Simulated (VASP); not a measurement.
Wanted: the native input for a VASP 6.6.1 run.

```yaml
Task: relaxation of cell and atoms
Functional: PBE
Dispersion: D3(BJ)
Potentials_or_basis: VASP PAW PBE potentials, release 64 (Si)
Cutoff: 500 eV
k_mesh: 12 × 12 × 12
Occupations: gaussian, width 0.02 eV
Spin: no spin polarisation
Dipole_correction: no
Further_INCAR_settings: ALGO = Normal; EDIFF = 1e-07; IBRION = 2; EDIFFG = -0.005; NSW = 100; ISIF = 3
```

The structure of Si lies in POSCAR:

```
Si
1.0
    0.0000000000      2.7107603514      2.7107603514
    2.7107603514      0.0000000000      2.7107603514
    2.7107603514      2.7107603514      0.0000000000
Si
2
Direct
    0.5000000000      0.5000000000      0.5000000000
    0.7500000000      0.7500000000      0.7500000000
```

These files were run (other wordings do the same):

INCAR

```
SYSTEM = Si
PREC = Accurate
ENCUT = 500
EDIFF = 1E-7
ISMEAR = 0
SIGMA = 0.02
LREAL = .FALSE.
LASPH = .TRUE.
NELM = 120
ALGO = Normal
ISIF = 3
LWAVE = .FALSE.
LCHARG = .FALSE.
GGA = PE
IVDW = 12
IBRION = 2
NSW = 100
EDIFFG = -0.005
GGA_COMPAT = .FALSE.
NELMIN = 4
```

KPOINTS

```
Automatic mesh
0
G
  12 12 12
  0 0 0
```

Potentials or basis: VASP PAW PBE potentials, release 64 (Si).

Launch:

```sh
$ cat potpaw_PBE.64/Si/POTCAR > POTCAR
$ mpirun -np 1 vasp_std > vasp.out
```

Results of the run:

The relaxed volume is 19.90 Å³/atom and the relaxed cell is a = 3.832 Å, b = 3.832 Å, c = 3.832 Å, α = 60.00°, β = 60.00°, γ = 60.00°. The space group after relaxing (to 0.1 Å) is Fd-3m (No. 227) and the energy gained by relaxing is 0.0 meV/atom. The ionic steps are 3. The pressure after relaxing is 0.0 GPa and the band gap on the k mesh is 0.56 eV (least direct gap 2.57 eV). The dispersion energy per atom is -0.316 eV.

It took 74 s on 1 thread of Intel Xeon 8481C, with other jobs on the host, peak memory 0.16 GiB.
